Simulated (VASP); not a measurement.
# Sb (R-3m) in VASP: further runs

Sb is run at these levels: PBE+D3(BJ); tasks: single point, relaxation of cell and atoms.

Everything below comes from runs of VASP 6.6.1. Logs are shortened: lines on timing, memory, paths and dates and some standing lists are left out, and cuts for length are marked.

## 1. The cell of the first run

The structure is trigonal, space group R-3m (No. 166). The conventional cell has a = 4.197 Å, b = 4.197 Å, c = 10.543 Å, α = 90.00°, β = 90.00°, γ = 120.00°. Within 3.8 Å of Sb (site symmetry 3m) lie 6 Sb at 2.87 to 3.12 Å.

## 2. Single point, PBE+D3(BJ)

INCAR reads:

```
ALGO = Normal
EDIFF = 1E-6
ENCUT = 520
GGA = PE
ISIF = 2
ISMEAR = 0
IVDW = 12
LASPH = T
LCHARG = F
LREAL = F
LWAVE = F
NBANDS = 12
NELM = 60
PREC = Accurate
SIGMA = 0.1
```

KPOINTS reads:

```
k-points
0
Gamma
  6 6 6
```

POSCAR reads:

```
Sb
1.0
    2.0986879214      1.2116780364      3.5144980268
   -2.0986879214      1.2116780364      3.5144980268
    0.0000000000     -2.4233560727      3.5144980268
Sb
2
Direct
    0.2400150405      0.2400150405      0.2400150405
    0.7599849595      0.7599849595      0.7599849595
```

Potentials or basis: VASP PAW PBE potentials, release 64 (Sb).

Command:

```
$ cat potpaw_PBE.64/Sb/POTCAR > POTCAR
$ mpirun -np 1 vasp_std > vasp.out
```

OUTCAR:

```text
EDIFF = 1E-6
   ENCUT = 520
   GGA = PE
   ISIF = 2
   ISMEAR = 0
   IVDW = 12
   LASPH = T
   LREAL = F
   NELM = 60
   PREC = Accurate
 IVDW          = 12

 ion  position               nearest neighbor table
   1  0.240  0.240  0.240-   2 2.87   2 2.87   2 2.87   2 3.12   2 3.12   2 3.12
   2  0.760  0.760  0.760-   1 2.87   1 2.87   1 2.87   1 3.12   1 3.12   1 3.12

  LATTYP: Found a trigonal (rhomboedric) cell.
 ALAT       =     4.2689988329
 COS(alpha) =     0.5166367260

  Lattice vectors:

 A1 = (   2.0986879214,   1.2116780364,   3.5144980268)
 A2 = (  -2.0986879214,   1.2116780364,   3.5144980268)
 A3 = (   0.0000000000,  -2.4233560727,   3.5144980268)

Analysis of symmetry for initial positions (statically):
=====================================================================
 Subroutine PRICEL returns:
 Original cell was already a primitive cell.

 Routine SETGRP: Setting up the symmetry group for a
 trigonal (rhombohedral) supercell.

 Subroutine GETGRP returns: Found 12 space group operations
 (whereof 12 operations were pure point group operations)
 out of a pool of 12 trial point group operations.

The static configuration has the point symmetry D_3d.

Analysis of symmetry for dynamics (positions and initial velocities):
=====================================================================
 Subroutine PRICEL returns:
 Original cell was already a primitive cell.

 Routine SETGRP: Setting up the symmetry group for a
 trigonal (rhombohedral) supercell.

 Subroutine GETGRP returns: Found 12 space group operations
 (whereof 12 operations were pure point group operations)
 out of a pool of 12 trial point group operations.

The dynamic configuration has the point symmetry D_3d.

 Subroutine INISYM returns: Found 12 space group operations
 (whereof 12 operations are pure point group operations),
 and found     1 'primitive' translations

----------------------------------------------------------------------------------------

                                     Primitive cell

  volume of cell :      53.6228

  direct lattice vectors                    reciprocal lattice vectors
     2.098687921  1.211678036  3.514498027     0.238244093  0.137550291  0.094845219
    -2.098687921  1.211678036  3.514498027    -0.238244093  0.137550291  0.094845219
     0.000000000 -2.423356073  3.514498027     0.000000000 -0.275100582  0.094845219

  length of vectors
     4.268998833  4.268998833  4.268998833     0.290991316  0.290991316  0.290991316

  position of ions in fractional coordinates (direct lattice)
     0.240015040  0.240015040  0.240015040
     0.759984960  0.759984960  0.759984960

  ion indices of the primitive-cell ions
   primitive index   ion index
                 1           1
                 2           2

----------------------------------------------------------------------------------------

 KPOINTS: k-points

Automatic generation of k-mesh.
 Grid dimensions read from file:
 generate k-points for:    6    6    6

 Generating k-lattice:

  Cartesian coordinates                     Fractional coordinates (reciprocal lattice)
     0.039707349  0.022925049  0.015807536     0.166666667  0.000000000  0.000000000
    -0.039707349  0.022925049  0.015807536     0.000000000  0.166666667  0.000000000
     0.000000000 -0.045850097  0.015807536     0.000000000  0.000000000  0.166666667

  Length of vectors
     0.048498553  0.048498553  0.048498553

  Shift w.r.t. Gamma in fractional coordinates (k-lattice)
     0.000000000  0.000000000  0.000000000

 Subroutine IBZKPT returns following result:
 ===========================================

 Found     32 irreducible k-points:

 Following reciprocal coordinates:
            Coordinates               Weight
  0.000000  0.000000  0.000000      1.000000
  0.166667  0.000000  0.000000      6.000000
  0.333333  0.000000  0.000000      6.000000
  0.500000  0.000000  0.000000      3.000000
  0.166667  0.166667  0.000000      6.000000
  0.333333  0.166667  0.000000     12.000000
[... 16 lines left out ...]
  0.500000  0.500000  0.166667      6.000000
 -0.333333  0.500000  0.166667     12.000000
 [... further k-points ...]
   k-points           NKPTS =     32   k-points in BZ     NKDIM =     32   number of bands    NBANDS=     12
   number of dos      NEDOS =    301   number of ions     NIONS =      2
   total plane-waves  NPLWV =  32768
   dimension x,y,z NGX =    32 NGY =   32 NGZ =   32
   dimension x,y,z NGXF=    64 NGYF=   64 NGZF=   64
   ions per type =               2
   NGX,Y,Z   is equivalent  to a cutoff of  12.46, 12.46, 12.46 a.u.
   NGXF,Y,Z  is equivalent  to a cutoff of  24.92, 24.92, 24.92 a.u.
 SYSTEM =  unknown system
   PREC   = accura    normal or accurate (medium, high low for compatibility)
   ISTART =      0    job   : 0-new  1-cont  2-samecut
   ICHARG =      2    charge: 1-file 2-atom 10-const
   ISPIN  =      1    spin polarized calculation?
   LNONCOLLINEAR =      F non collinear calculations
   LSORBIT =      F    spin-orbit coupling
   LASPH  =      T    aspherical Exc in radial PAW
   ENCUT  =  520.0 eV  38.22 Ry    6.18 a.u.   7.94  7.94  7.94*2*pi/ulx,y,z
   NELM   =     60;   NELMIN=  2; NELMDL= -5     # of ELM steps
   EDIFF  = 0.1E-05   stopping-criterion for ELM
   LREAL  =      F    real-space projection
   EDIFFG = 0.1E-04   stopping-criterion for IOM
   NSW    =      0    number of steps for IOM
   IBRION =     -1    ionic relax: 0-MD 1-quasi-New 2-CG
   NFREE  =      0    steps in history (QN), initial steepest desc. (CG)
   ISIF   =      2    stress and relaxation
   ISYM   =      2    0-nonsym 1-usesym 2-fastsym
   POTIM  = 0.5000    time-step for ionic-motion
   TEBEG  =    0.0;   TEEND  =   0.0 temperature during run
   PSTRESS=    0.0 pullay stress
   NELECT =      10.0000    total number of electrons
   NUPDOWN=      -1.0000    fix difference up-down
   EMIN   =  10.00;   EMAX   =-10.00  energy-range for DOS
   EFERMI =   0.00;   METHOD = LEGACY
   ISMEAR =     0;   SIGMA  =   0.10  broadening in eV -4-tet -1-fermi 0-gaus
   EFERMI_NEDOS =   21; number of points for ismear=-14 and -15
   IALGO  =     38    algorithm
   IMIX   =      4    mixing-type and parameters
     AMIX     =   0.40;   BMIX     =  1.00
     AMIX_MAG =   1.60;   BMIX_MAG =  1.00
  volume/ion in A,a.u.               =      26.81       180.93
  Fermi-wavevector in a.u.,A,eV,Ry     =   0.935316  1.767491 11.902590  0.874816
  Thomas-Fermi vector in A             =   2.062211
   LORBIT       =      0    0 simple, 1 ext, 2 COOP (PROOUT), +10 PAW based schemes
   GGA     = PE    functional components
   LHFCALC =     F    Hartree Fock is set to
   AEXX    =    0.0000 exact exchange contribution
   IVDW    =    12    specifies the selected vdW correction
   LEPSILON=     F    determine dielectric tensor
   LRPA    =     F    only Hartree local field effects (RPA)
 non-spin polarized calculation
 Gauss-broadening in eV      SIGMA  =   0.10
  energy-cutoff  :      520.00
  volume of cell :       53.62
 maximum number of plane-waves:      1456
   NGX = 15   NGY = 15   NGZ = 15

 number of electron      10.0000000 magnetization

 number of electron       9.9999999 magnetization

 Free energy of the ion-electron system (eV)
  ---------------------------------------------------
  ext. energy  EPLUGINS =         0.00000000
  ---------------------------------------------------
  free energy    TOTEN  =        -8.03037554 eV

  energy without entropy =       -8.02942825  energy(sigma->0) =       -8.02990189

 E-fermi :   8.7718     XC(G=0): -10.0737

 val. band max:        8.6446047651   @ k =   0.5000   0.0000   0.0000
 cond. band min:       8.7941931636   @ k =   0.5000   0.0000   0.0000
 fundamental gap:      0.1495883985
 Fermi energy:         8.7717764249

 k-point     1 :       0.0000    0.0000    0.0000
  band No.  band energies     occupation
      1      -4.7538      2.00000
      2       4.7460      2.00000
      3       6.6207      2.00000
      4       6.7697      2.00000
      5       6.7697      2.00000
      6      11.5924      0.00000
      7      11.9398      0.00000
      8      11.9398      0.00000
      9      13.4817      0.00000
     10      13.4817      0.00000
     11      13.6036      0.00000
     12      15.1599      0.00000

 k-point     2 :       0.1667    0.0000    0.0000
  band No.  band energies     occupation
      1      -4.4136      2.00000
      2       2.9844      2.00000
      3       6.6852      2.00000
      4       6.7799      2.00000
      5       7.7195      2.00000
      6      10.8220      0.00000
      7      10.8845      0.00000
      8      11.1119      0.00000
      9      13.1965      0.00000
     10      13.7757      0.00000
     11      13.9467      0.00000
     12      17.1565      0.00000

 k-point     3 :       0.3333    0.0000    0.0000
  band No.  band energies     occupation
      1      -3.4045      2.00000
      2       0.4802      2.00000
      3       6.9189      2.00000
      4       6.9279      2.00000
      5       8.2760      2.00000
      6       9.2977      0.00000
      7       9.3667      0.00000
      8       9.8311      0.00000
      9      14.7382      0.00000
     10      15.3987      0.00000
     11      15.6620      0.00000
     12      20.3950      0.00000
[... 286 lines left out ...]
 k-point    23 :       0.5000    0.5000    0.1667
  band No.  band energies     occupation
      1      -2.1733      2.00000
      2       0.4428      2.00000
      3       3.0292      2.00000
      4       4.9597      2.00000
      5       5.3801      2.00000
      6      11.1183      0.00000
      7      12.9403      0.00000
      8      13.6302      0.00000
      9      15.3933      0.00000
     10      17.9371      0.00000
     11      18.2992      0.00000
     12      19.1058      0.00000

 k-point    24 :      -0.3333    0.5000    0.1667
  band No.  band energies     occupation
      1      -1.5194      2.00000
      2      -0.1209      2.00000
      3       2.6720      2.00000
      4       3.7277      2.00000
      5       6.8550      2.00000
      6      11.0195      0.00000
      7      11.9690      0.00000
      8      15.0700      0.00000
      9      15.3527      0.00000
     10      16.3386      0.00000
     11      19.2439      0.00000
     12      19.9740      0.00000

 [... further k-points ...]

------------------------ aborting loop because EDIFF is reached ----------------------------------------

 Edisp (eV)   -1.06806

 E8    (eV) :    -0.4979

  FORCE on cell =-STRESS in cart. coord.  units (eV):
  Direction    XX          YY          ZZ          XY          YZ          ZX
  --------------------------------------------------------------------------------------
  -------------------------------------------------------------------------------------
  Total       2.23560     2.23560     2.25306    -0.00000     0.00000     0.00000
  in kB      66.79660    66.79660    67.31836    -0.00000     0.00000     0.00000
  external pressure =       66.97 kB  Pullay stress =        0.00 kB

 VOLUME and BASIS-vectors are now :
 -----------------------------------------------------------------------------
  energy-cutoff  :      520.00
  volume of cell :       53.62
      direct lattice vectors                 reciprocal lattice vectors
     2.098687921  1.211678036  3.514498027     0.238244093  0.137550291  0.094845219
    -2.098687921  1.211678036  3.514498027    -0.238244093  0.137550291  0.094845219
     0.000000000 -2.423356073  3.514498027     0.000000000 -0.275100582  0.094845219

 POSITION                                       TOTAL-FORCE (eV/Angst)
 -----------------------------------------------------------------------------------
      0.00000      0.00000      2.53060         0.000000      0.000000      0.040696
      0.00000      0.00000      8.01290         0.000000     -0.000000     -0.040696
 -----------------------------------------------------------------------------------
    total drift:                               -0.000000     -0.000000     -0.000000

  FREE ENERGIE OF THE ION-ELECTRON SYSTEM (eV)
  ---------------------------------------------------
  free  energy   TOTEN  =        -9.0984374227 eV

  energy  without entropy=       -9.0974901396  energy(sigma->0) =       -9.09796378
```

Wall time 6.4 s (1 thread of Intel Xeon 6975P-C (Granite Rapids), shared host); peak memory 0.18 GiB.

What came out:

* Free energy: -9.0984 eV
* Pressure: 6.7 GPa
* Largest force: 0.041 eV/Å
* Band gap on the k mesh: zero (bands 5 and 6 overlap by 0.67 eV)
* Dispersion energy per atom: -0.534 eV

Forces in eV/Å, atoms in the order of the input:
```
Sb   0.000  0.000  0.041
Sb   0.000  0.000 -0.041
```

Caveat: the cell stands under pressure; spin-orbit coupling is left out, which moves the levels of the heavy elements.

## 3. Single point, PBE+D3(BJ)

INCAR reads:

```
SYSTEM = Sb
ALGO = Normal ; EDIFF = 1E-6
ENCUT = 520 ; GGA = PE
ISIF = 2 ; ISMEAR = 0
IVDW = 12 ; LASPH = .True.
LCHARG = .False. ; LREAL = .False.
LWAVE = .False. ; NBANDS = 12
NELM = 60 ; PREC = Accurate
SIGMA = 0.1
```

KPOINTS reads:

```
k-points
0
Gamma
  6 6 6
  0 0 0
```

POSCAR is that of step 2.

Potentials or basis: VASP PAW PBE potentials, release 64 (Sb).

Command:

```
$ cat potpaw_PBE.64/Sb/POTCAR > POTCAR
$ mpirun -np 1 vasp_std > vasp.out
```

OUTCAR:

```text
SYSTEM = Sb
   EDIFF = 1E-6
   ENCUT = 520
   GGA = PE
   ISIF = 2
   ISMEAR = 0
   IVDW = 12
   LASPH = .True.
   LREAL = .False.
   NELM = 60
   PREC = Accurate
 IVDW          = 12

 ion  position               nearest neighbor table
   1  0.240  0.240  0.240-   2 2.87   2 2.87   2 2.87   2 3.12   2 3.12   2 3.12
   2  0.760  0.760  0.760-   1 2.87   1 2.87   1 2.87   1 3.12   1 3.12   1 3.12

  LATTYP: Found a trigonal (rhomboedric) cell.
 ALAT       =     4.2689988329
 COS(alpha) =     0.5166367260

  Lattice vectors:

 A1 = (   2.0986879214,   1.2116780364,   3.5144980268)
 A2 = (  -2.0986879214,   1.2116780364,   3.5144980268)
 A3 = (   0.0000000000,  -2.4233560727,   3.5144980268)

Analysis of symmetry for initial positions (statically):
=====================================================================
 Subroutine PRICEL returns:
 Original cell was already a primitive cell.

 Routine SETGRP: Setting up the symmetry group for a
 trigonal (rhombohedral) supercell.

 Subroutine GETGRP returns: Found 12 space group operations
 (whereof 12 operations were pure point group operations)
 out of a pool of 12 trial point group operations.

[... 177 lines left out ...]
      5       6.7697      2.00000
      6      11.5924      0.00000
      7      11.9398      0.00000
      8      11.9398      0.00000
      9      13.4817      0.00000
     10      13.4817      0.00000
     11      13.6036      0.00000
     12      15.1599      0.00000
[... 331 lines left out ...]
 k-point    24 :      -0.3333    0.5000    0.1667
  band No.  band energies     occupation
      1      -1.5194      2.00000
      2      -0.1209      2.00000
      3       2.6720      2.00000
      4       3.7277      2.00000
      5       6.8550      2.00000
      6      11.0195      0.00000
      7      11.9690      0.00000
      8      15.0700      0.00000
      9      15.3527      0.00000
     10      16.3386      0.00000
     11      19.2439      0.00000
     12      19.9740      0.00000

 [... further k-points ...]

------------------------ aborting loop because EDIFF is reached ----------------------------------------

 Edisp (eV)   -1.06806

 E8    (eV) :    -0.4979

  FORCE on cell =-STRESS in cart. coord.  units (eV):
  Direction    XX          YY          ZZ          XY          YZ          ZX
  --------------------------------------------------------------------------------------
  -------------------------------------------------------------------------------------
  Total       2.23560     2.23560     2.25306    -0.00000     0.00000     0.00000
  in kB      66.79660    66.79660    67.31836    -0.00000     0.00000     0.00000
  external pressure =       66.97 kB  Pullay stress =        0.00 kB

 VOLUME and BASIS-vectors are now :
 -----------------------------------------------------------------------------
  energy-cutoff  :      520.00
  volume of cell :       53.62
      direct lattice vectors                 reciprocal lattice vectors
     2.098687921  1.211678036  3.514498027     0.238244093  0.137550291  0.094845219
    -2.098687921  1.211678036  3.514498027    -0.238244093  0.137550291  0.094845219
     0.000000000 -2.423356073  3.514498027     0.000000000 -0.275100582  0.094845219

 POSITION                                       TOTAL-FORCE (eV/Angst)
 -----------------------------------------------------------------------------------
      0.00000      0.00000      2.53060         0.000000      0.000000      0.040696
      0.00000      0.00000      8.01290         0.000000     -0.000000     -0.040696
 -----------------------------------------------------------------------------------
    total drift:                               -0.000000     -0.000000     -0.000000

  FREE ENERGIE OF THE ION-ELECTRON SYSTEM (eV)
  ---------------------------------------------------
  free  energy   TOTEN  =        -9.0984374227 eV

  energy  without entropy=       -9.0974901396  energy(sigma->0) =       -9.09796378
```

OSZICAR:

```text
N       E                     dE             d eps       ncg     rms          rms(c)
DAV:   1     0.352317640166E+02    0.35232E+02   -0.35436E+03   768   0.655E+02
DAV:   2    -0.620200775869E+01   -0.41434E+02   -0.40060E+02  1024   0.111E+02
DAV:   3    -0.801767379117E+01   -0.18157E+01   -0.17686E+01   932   0.250E+01
DAV:   4    -0.803265892712E+01   -0.14985E-01   -0.14983E-01   904   0.271E+00
DAV:   5    -0.803282109161E+01   -0.16216E-03   -0.16216E-03   908   0.313E-01    0.347E+00
DAV:   6    -0.803076117619E+01    0.20599E-02   -0.20557E-03   880   0.304E-01    0.211E+00
DAV:   7    -0.803027044859E+01    0.49073E-03   -0.49519E-03   864   0.466E-01    0.711E-02
DAV:   8    -0.803036062743E+01   -0.90179E-04   -0.13048E-04   948   0.704E-02    0.181E-02
DAV:   9    -0.803037372275E+01   -0.13095E-04   -0.17357E-05   904   0.257E-02    0.403E-03
DAV:  10    -0.803037524182E+01   -0.15191E-05   -0.19191E-06   896   0.761E-03    0.155E-03
DAV:  11    -0.803037553547E+01   -0.29365E-06   -0.22397E-08   516   0.111E-03
   1 F= -.90984374E+01 E0= -.90979638E+01  d E =-.947283E-03
```

stdout:

```text
POSCAR found type information on POSCAR Sb
 POSCAR found :  1 types and       2 ions
 scaLAPACK will be used
 LDA part: xc-table for (Slater+PW92), standard interpolation
 POSCAR, INCAR and KPOINTS ok, starting setup
 FFT: planning ... GRIDC
 FFT: planning ... GRID_SOFT
 FFT: planning ... GRID
 WAVECAR not read
 entering main loop
```

Wall time 6.5 s (1 thread of Intel Xeon 6975P-C (Granite Rapids), shared host); peak memory 0.18 GiB.

Results:

```yaml
Free_energy: -9.0984 eV
Pressure: 6.7 GPa
Largest_force: 0.041 eV/Å
Band_gap_on_the_k_mesh: zero (bands 5 and 6 overlap by 0.67 eV)
Dispersion_energy_per_atom: -0.534 eV
```

Forces in eV/Å, atoms in the order of the input:
```
Sb   0.000  0.000  0.041
Sb   0.000  0.000 -0.041
```

Levels at points of the mesh, in eV from the Fermi level:
```tsv
k point	band 1	band 2	band 3	band 4	band 5	band 6	band 7	band 8	band 9	band 10
(0.00, 0.00, 0.00)	-13.53	-4.03	-2.15	-2.00	-2.00	2.82	3.17	3.17	4.71	4.71
(0.50, 0.00, 0.00)	-10.74	-10.28	-1.66	-1.50	-0.52	-0.13	0.02	0.31	8.41	9.02
(0.50, 0.50, 0.00)	-10.70	-7.82	-6.32	-4.26	-4.19	1.41	5.72	5.93	8.24	9.11
(0.50, 0.50, 0.50)	-11.25	-9.88	-1.27	-1.27	-0.38	-0.38	-0.14	0.88	8.03	9.13
```

Caveat: the cell stands under pressure; spin-orbit coupling is left out, which moves the levels of the heavy elements.

[end of part 1 of 2]

The gap in the log of VASP goes by the Fermi energy; the results here count the filled bands.